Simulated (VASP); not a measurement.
Write the native input for VASP 6.6.1 that does the following.

- Task: single point
- Functional: revPBE
- Dispersion: D3(BJ)
- Potentials or basis: VASP PAW PBE potentials, release 64 (Se, Zr_sv)
- Cutoff: 400 eV
- k mesh: 12 × 12 × 1
- Occupations: gaussian, width 0.04 eV
- Spin: no spin polarisation
- Dipole correction: yes
- Further INCAR settings: ALGO = Normal; EDIFF = 1e-06; NBANDS = 19; NELMDL = -8

The structure of ZrSe2 lies in POSCAR:

```
ZrSe2
1.0
    3.6877910595      0.0000000000      0.0000000000
   -1.8438955297      3.1937207413      0.0000000000
    0.0000000000      0.0000000000     24.2600000000
Se Zr
2 1
Direct
    0.3333333333      0.6666666667      0.5492067338
    0.6666666667      0.3333333333      0.6828450422
    0.0000000000      0.0000000000      0.6157494472
```

These files were run (other wordings do the same):

INCAR

```
PREC     = Accurate       # precision mode
ENCUT    = 400            # plane-wave cutoff, eV
EDIFF    = 1E-6           # SCF threshold, eV
ISMEAR   = 0              # smearing method
SIGMA    = 0.04           # smearing width, eV
LREAL    = False          # projectors in reciprocal space
LASPH    = True           # aspherical terms in the spheres
NELM     = 120            # most SCF steps
ALGO     = Normal         # electronic algorithm
ISIF     = 2              # what is computed and relaxed
LWAVE    = False          # write WAVECAR
LCHARG   = True           # write CHGCAR
LDIPOL   = True         
IDIPOL   = 3            
DIPOL    = 0.5 0.5 0.616
GGA      = RE             # functional
IVDW     = 12             # dispersion correction
LELF     = True           # ELF
LVHAR    = True         
LVACPOTAV= True         
NBANDS   = 19             # bands
GGA_COMPAT= False        
NELMDL   = -8
```

KPOINTS

```
Automatic mesh
0
Gamma
  12 12 1
```

Potentials or basis: VASP PAW PBE potentials, release 64 (Se, Zr_sv).

Command:

```bash
$ cat potpaw_PBE.64/Se/POTCAR potpaw_PBE.64/Zr_sv/POTCAR > POTCAR
$ mpirun -np 1 vasp_std > vasp.out
```

Results of the run:

The largest force is 0.130 eV/Å. The band gap on the k mesh is 0.17 eV (least direct gap 1.07 eV) and the dispersion energy per atom is -0.548 eV. The ionisation potential of the upper face is 5.27 eV.

Caveat: the PAW data sets were made with another functional, which shifts forces and pressure a little.

Wall time 110 s on 1 thread of Intel(R) Xeon(R) Platinum 8375C CPU @ 2.90GHz (Ice Lake), with other jobs on the host, peak memory 0.32 GiB.
